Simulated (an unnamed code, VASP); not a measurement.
InAs: VASP beside the unnamed code

```
In As
1.0
     0.09450    3.02400    3.02400
     3.11850    0.00000    3.11850
     3.02400    3.02400    0.09450
In As
1 1
Direct
  0.00000 0.00000 0.00000
  0.75000 0.75000 0.75000
```

Change from the starting cell: strain +0.0625 x Voigt [0, 0, 0, 0, 1, 0], atoms carried along.

Alike in both runs: task single point; functional PBE; k mesh 14 × 14 × 14; occupations gaussian, width 0.15 eV; no spin polarisation.

```csv
,VASP,unnamed code
version,VASP 6.6.1,unnamed code
potentials or method,"VASP PAW PBE potentials, release 64 (In_d, As), cutoff 500 eV","scalar-relativistic, plane waves, PAW"
valence electrons in the cell,18,28
```

|  | VASP | unnamed code | unnamed code less VASP |
| --- | --- | --- | --- |
| gap on the k mesh at the Fermi level (eV) | none | none | - |
| pressure (GPa) | 4.3 | 4.2 | -0.07 |
| traceless stress, the component that is largest in VASP (GPa) | -4.02 | -4.01 | +0.014 |
| rms of the force components (eV/Å) | 0.325 | 0.324 | -0.0017 |

Atom by atom the forces differ by 0.002 eV/Å (rms over components). A gap of «none» marks a metal or a gap that the smearing closes. VASP's potentials hold 18 valence electrons a cell and the unnamed code's 28, so a difference there can come from the potentials and not from the codes.

Time and hardware:

|  | VASP | unnamed code |
| --- | --- | --- |
| wall time | not given | 36 s |
| run on | 1 core | 1 thread |
| processor | Intel Xeon 6975P-C | Intel Xeon at 2.7 GHz |
| launch command | `mpirun -np 1 vasp_std > vasp.out` | `dft run input.yaml --threads 1 --pin off --max-ram 2560MiB --backend cpu --events-out ev --progress --plain --runs-dir out` |

Each run was timed once on a host shared with other jobs, which can slow it. A time includes anything else that the run computed. The unnamed code was a development build. These times show the scale of the cost.
